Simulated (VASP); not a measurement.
# Ga24BN24Cl3 in VASP: a series of runs, part 2 of 2

VASP 6.6.1. The steps go on from the part before.

**3. Single point, PBE+D3(BJ)**

File INCAR:

```
ALGO = Normal
EDIFF = 1E-6
ENCUT = 520
GGA = PE
GGA_COMPAT = F
ISIF = 2
ISMEAR = 0
IVDW = 12
LASPH = T
LCHARG = F
LREAL = Auto
LWAVE = F
NBANDS = 260
NELM = 120
NELMDL = -8
PREC = Accurate
SIGMA = 0.4
```

File KPOINTS:

```
k-points
0
Gamma
  1 1 1
```

File POSCAR:

```
Ga24BN24Cl3
1.0
    9.5670000000      0.0000000000      0.0000000000
    0.0000000000     10.3700000000      0.0000000000
    0.0000000000      0.0000000000     19.1823400000
Ga N B Cl
24 24 1 3
Direct
    0.1666670000      0.0000000000      0.1303280000
    0.0000000000      0.2500000000      0.1783190000
    0.0028480700      0.0032771400      0.2816784700
    0.1678914400      0.2683105200      0.3103852200
    0.1666670000      0.5000000000      0.1303280000
    0.0000000000      0.7500000000      0.1783190000
    0.0001615800      0.5033620800      0.2816660500
    0.1693206600      0.7650348600      0.3126908500
    0.5000000000      0.0000000000      0.1303280000
    0.3333330000      0.2500000000      0.1783190000
    0.3301188500      0.0041048000      0.2784700700
    0.4979821800      0.2665452900      0.3148575800
    0.5000000000      0.5000000000      0.1303280000
    0.3333330000      0.7500000000      0.1783190000
    0.3338318600      0.5068011600      0.2807396800
    0.4966848800      0.7478793600      0.3306132800
    0.8333330000      0.0000000000      0.1303280000
    0.6666670000      0.2500000000      0.1783190000
    0.6753543300      0.0037956200      0.2759273200
    0.8323786300      0.2677412600      0.3112518500
    0.8333330000      0.5000000000      0.1303280000
    0.6666670000      0.7500000000      0.1783190000
    0.6662311600      0.5054808900      0.2812705300
    0.8325477200      0.7653183800      0.3118649800
    0.1666670000      0.1885000000      0.1303280000
    0.0000000000      0.4385000000      0.1783190000
    0.0000254600      0.1890213900      0.2811496600
    0.1678295400      0.4428107600      0.3212405000
    0.1666670000      0.6885000000      0.1303280000
    0.0000000000      0.9385000000      0.1783190000
    0.0006756600      0.6892986700      0.2814609200
    0.1693369800      0.9411387600      0.3226190400
    0.5000000000      0.1885000000      0.1303280000
    0.3333330000      0.4385000000      0.1783190000
    0.3335589000      0.1885872600      0.2778893100
    0.4997298300      0.4421382100      0.3196571800
    0.5000000000      0.6885000000      0.1303280000
    0.3333330000      0.9385000000      0.1783190000
    0.3361650600      0.6941431300      0.2774679400
    0.5017174700      0.9440870800      0.3309834200
    0.8333330000      0.1885000000      0.1303280000
    0.6666670000      0.4385000000      0.1783190000
    0.6649992100      0.1878647900      0.2807850500
    0.8327229100      0.4424577300      0.3216544600
    0.8333330000      0.6885000000      0.1303280000
    0.6666670000      0.9385000000      0.1783190000
    0.6624206300      0.6930390100      0.2820907200
    0.8350922100      0.9411199400      0.3202825300
    0.5294503000      0.9937726200      0.3981959100
    0.4339109700      0.6880381900      0.4366179500
    0.6493408700      0.9321119800      0.4590554500
    0.4537555100      1.1456380300      0.4310415800
```

Potentials or basis: VASP PAW PBE potentials, release 64 (Ga_d, N, B, Cl).

Run with:

```sh
$ cat potpaw_PBE.64/Ga_d/POTCAR potpaw_PBE.64/N/POTCAR potpaw_PBE.64/B/POTCAR potpaw_PBE.64/Cl/POTCAR > POTCAR
$ mpirun -np 1 vasp_gam > vasp.out
```

OUTCAR:

```text
EDIFF = 1E-6
   ENCUT = 520
   GGA = PE
   ISIF = 2
   ISMEAR = 0
   IVDW = 12
   LASPH = T
   LREAL = Auto
   NELM = 120
   NELMDL = -8
   PREC = Accurate
 IVDW          = 12

 ion  position               nearest neighbor table
   1  0.167  0.000  0.130-  38 1.95  30 1.95  25 1.95
   2  0.000  0.250  0.178-  25 1.95  41 1.95  26 1.95  27 2.07
   3  0.003  0.003  0.282-  48 1.88  32 1.89  27 1.93  30 2.09
   4  0.168  0.268  0.310-  28 1.82  27 1.89  35 1.89
   5  0.167  0.500  0.130-  34 1.95  26 1.95  29 1.95
   6  0.000  0.750  0.178-  29 1.95  45 1.95  30 1.95  31 2.08
   7  0.000  0.503  0.282-  28 1.88  44 1.89  31 1.93  26 2.09
   8  0.169  0.765  0.313-  32 1.84  39 1.88  31 1.89
   9  0.500  0.000  0.130-  38 1.95  46 1.95  33 1.95
  10  0.333  0.250  0.178-  25 1.95  33 1.95  34 1.95  35 2.01
  11  0.330  0.004  0.278-  32 1.87  35 1.91  40 2.02  38 2.04
  12  0.498  0.267  0.315-  36 1.82  35 1.91  43 1.91  52 2.59
  13  0.500  0.500  0.130-  34 1.95  42 1.95  37 1.95
  14  0.333  0.750  0.178-  29 1.95  37 1.95  38 1.95  39 1.99
  15  0.334  0.507  0.281-  36 1.88  28 1.89  39 1.94  34 2.09
  16  0.497  0.748  0.331-  47 1.92  39 1.93  40 2.04  50 2.21
  17  0.833  0.000  0.130-  46 1.95  30 1.95  41 1.95
[... 17 lines left out ...]
  35  0.334  0.189  0.278-   4 1.89  12 1.91  11 1.91  10 2.01
  36  0.500  0.442  0.320-  12 1.82  23 1.87  15 1.88
  37  0.500  0.688  0.130-  14 1.95  22 1.95  13 1.95
  38  0.333  0.938  0.178-   1 1.95   9 1.95  14 1.95  11 2.04
  39  0.336  0.694  0.277-   8 1.88  16 1.93  15 1.94  14 1.99
  40  0.502  0.944  0.331-  49 1.41  11 2.02  16 2.04  19 2.06
  41  0.833  0.188  0.130-  18 1.95   2 1.95  17 1.95
  42  0.667  0.438  0.178-  21 1.95  13 1.95  18 1.95  23 2.09
  43  0.665  0.188  0.281-  20 1.90  12 1.91  19 1.91  18 2.07
  44  0.833  0.442  0.322-  20 1.82   7 1.89  23 1.89
  45  0.833  0.688  0.130-  22 1.95   6 1.95  21 1.95
  46  0.667  0.938  0.178-  17 1.95   9 1.95  22 1.95  19 1.99
  47  0.662  0.693  0.282-  24 1.88  16 1.92  23 1.95  22 2.08
  48  0.835  0.941  0.320-  24 1.83  19 1.87   3 1.88
  49  0.529  0.994  0.398-  40 1.41  51 1.76  52 1.84
  50  0.434  0.688  0.437-  16 2.21
  51  0.649  0.932  0.459-  49 1.76
  52  0.454  0.146  0.431-  49 1.84  12 2.59

  LATTYP: Found a simple orthorhombic cell.
 ALAT       =     9.5670000000
 B/A-ratio  =     1.0839343577
[... 239 lines left out ...]
   LEPSILON=     F    determine dielectric tensor
   LRPA    =     F    only Hartree local field effects (RPA)
 non-spin polarized calculation
 Gauss-broadening in eV      SIGMA  =   0.40
  energy-cutoff  :      520.00
  volume of cell :     1903.08
 maximum number of plane-waves:     25614
 NGX is ok and might be reduce to    70
   NGX = 35   NGY = 39   NGZ = 71

 number of electron     455.9999960 magnetization

 Free energy of the ion-electron system (eV)
  ---------------------------------------------------
  ext. energy  EPLUGINS =         0.00000000
  ---------------------------------------------------
  free energy    TOTEN  =      -287.14408845 eV

  energy without entropy =     -286.94553641  energy(sigma->0) =     -287.04481243

 E-fermi :  -1.3910     XC(G=0):  -4.5551

 val. band max:       -1.8348576577   @ k =   0.0000   0.0000   0.0000
 cond. band min:      -1.0037973846   @ k =   0.0000   0.0000   0.0000
 fundamental gap:      0.8310602731
 Fermi energy:        -1.3909782223

 k-point     1 :       0.0000    0.0000    0.0000
  band No.  band energies     occupation
      1     -19.0547      2.00000
      2     -18.0363      2.00000
      3     -17.9373      2.00000
      4     -17.7311      2.00000
      5     -17.6831      2.00000
      6     -17.6541      2.00000
[... 232 lines left out ...]
    239       1.3351      0.00000
    240       1.9226      0.00000
 [bands above 240 left out]

------------------------ aborting loop because EDIFF is reached ----------------------------------------

 Edisp (eV)   -8.45110

 E8    (eV) :    -3.5336

  FORCE on cell =-STRESS in cart. coord.  units (eV):
  Direction    XX          YY          ZZ          XY          YZ          ZX
  --------------------------------------------------------------------------------------
  -------------------------------------------------------------------------------------
  Total      14.72253    -3.84795   -11.86995    -0.19004    -6.11632    -0.02760
  in kB      12.39472    -3.23954    -9.99317    -0.15999    -5.14926    -0.02324
  external pressure =       -0.28 kB  Pullay stress =        0.00 kB

 VOLUME and BASIS-vectors are now :
 -----------------------------------------------------------------------------
  energy-cutoff  :      520.00
  volume of cell :     1903.08
      direct lattice vectors                 reciprocal lattice vectors
     9.567000000  0.000000000  0.000000000     0.104525975  0.000000000  0.000000000
     0.000000000 10.370000000  0.000000000     0.000000000  0.096432015  0.000000000
     0.000000000  0.000000000 19.182340000     0.000000000  0.000000000  0.052131283

 POSITION                                       TOTAL-FORCE (eV/Angst)
 -----------------------------------------------------------------------------------
      1.59450      0.00000      2.50000        -0.176670      1.727212      1.619008
      0.00000      2.59250      3.42058         0.042904     -0.801118     -1.526433
      0.02725      0.03398      5.40325        -0.000516     -0.010094      0.034103
      1.60622      2.78238      5.95391        -0.003873      0.022688      0.035349
      1.59450      5.18500      2.50000         0.044055      1.612160      1.680676
      0.00000      7.77750      3.42058         0.080867     -0.887649     -1.445341
[... 44 lines left out ...]
      6.21224      9.66600      8.80576        -0.050649      0.029174     -0.051595
      4.34108      1.51027      8.26839         0.019393     -0.034819     -0.016793
 -----------------------------------------------------------------------------------
    total drift:                                0.001835      0.008085     -0.002661

  FREE ENERGIE OF THE ION-ELECTRON SYSTEM (eV)
  ---------------------------------------------------
  free  energy   TOTEN  =      -295.5951894306 eV

  energy  without entropy=     -295.3966373862  energy(sigma->0) =     -295.49591341
```

OSZICAR:

```text
N       E                     dE             d eps       ncg     rms          rms(c)
DAV:   1     0.812484818300E+04    0.81248E+04   -0.20802E+05   536   0.238E+03
DAV:   2     0.215659274234E+04   -0.59683E+04   -0.57958E+04   520   0.683E+02
DAV:   3     0.689189686179E+02   -0.20877E+04   -0.19922E+04   696   0.287E+02
[... 27 lines left out ...]
DAV:  31    -0.287144073239E+03   -0.18710E-04   -0.11714E-06   392   0.395E-03    0.495E-04
DAV:  32    -0.287144082032E+03   -0.87929E-05   -0.67540E-07   368   0.368E-03    0.345E-04
DAV:  33    -0.287144085764E+03   -0.37322E-05   -0.34994E-07   352   0.261E-03    0.268E-04
DAV:  34    -0.287144087724E+03   -0.19598E-05   -0.27349E-07   360   0.173E-03    0.228E-04
DAV:  35    -0.287144088452E+03   -0.72818E-06   -0.17311E-07   352   0.164E-03
   1 F= -.29559519E+03 E0= -.29549591E+03  d E =-.198552E+00
```

stdout:

```text
POSCAR found type information on POSCAR GaN B Cl
 POSCAR found :  4 types and      52 ions
 scaLAPACK will be used
 LDA part: xc-table for (Slater+PW92), standard interpolation
 POSCAR, INCAR and KPOINTS ok, starting setup
 FFT: planning ... GRIDC
 FFT: planning ... GRID_SOFT
 FFT: planning ... GRID
 WAVECAR not read
 entering main loop
```

Wall time 55 min (1 thread of Intel Xeon 8259CL, shared host); peak memory 1.6 GiB.

What came out:

- Free energy: -295.5952 eV
- Largest force: 2.374 eV/Å
- Band gap on the k mesh: 0.83 eV
- Dispersion energy per atom: -0.163 eV

Forces on the atoms (eV/Å):
```
Ga  -0.177  1.727  1.619
Ga   0.043 -0.801 -1.526
Ga  -0.001 -0.010  0.034
Ga  -0.004  0.023  0.035
Ga   0.044  1.612  1.681
Ga   0.081 -0.888 -1.445
Ga  -0.001 -0.001  0.038
Ga  -0.001  0.051  0.030
Ga  -0.122  1.787  1.478
Ga   0.041 -0.692 -1.565
Ga  -0.011 -0.012  0.035
Ga   0.001  0.025  0.017
Ga  -0.027  1.630  1.677
Ga   0.191 -0.962 -1.324
Ga   0.004 -0.014  0.042
Ga  -0.008  0.009  0.042
Ga   0.310  1.725  1.597
Ga  -0.124 -0.667 -1.452
Ga   0.013 -0.009  0.018
Ga   0.001  0.022  0.036
Ga  -0.018  1.543  1.725
Ga  -0.307 -1.100 -1.116
Ga  -0.005 -0.006  0.037
Ga  -0.002  0.046  0.033
N   -0.046 -0.622  0.486
N   -0.032 -0.260 -0.859
N    0.003  0.002 -0.012
N    0.001 -0.019 -0.020
N   -0.106 -0.493  0.501
N    0.031 -0.260 -0.829
N    0.004 -0.012 -0.019
N    0.003 -0.024 -0.011
N    0.084 -0.677  0.489
N   -0.019 -0.238 -0.972
N    0.002  0.001 -0.012
N    0.000 -0.019 -0.022
N    0.103 -0.475  0.447
N    0.308 -0.255 -0.511
N   -0.006 -0.011 -0.032
N    0.003 -0.001 -0.029
N   -0.049 -0.634  0.554
N    0.054 -0.236 -0.896
N   -0.005 -0.001 -0.009
N    0.001 -0.018 -0.021
N   -0.006 -0.412  0.622
N   -0.259 -0.339 -0.597
N    0.006 -0.011 -0.023
N    0.000 -0.027 -0.015
B    0.024  0.010  0.137
Cl   0.009  0.003 -0.023
Cl  -0.051  0.029 -0.052
Cl   0.019 -0.035 -0.017
```

Caveat: the k points lie up to 0.66 Å⁻¹ apart.
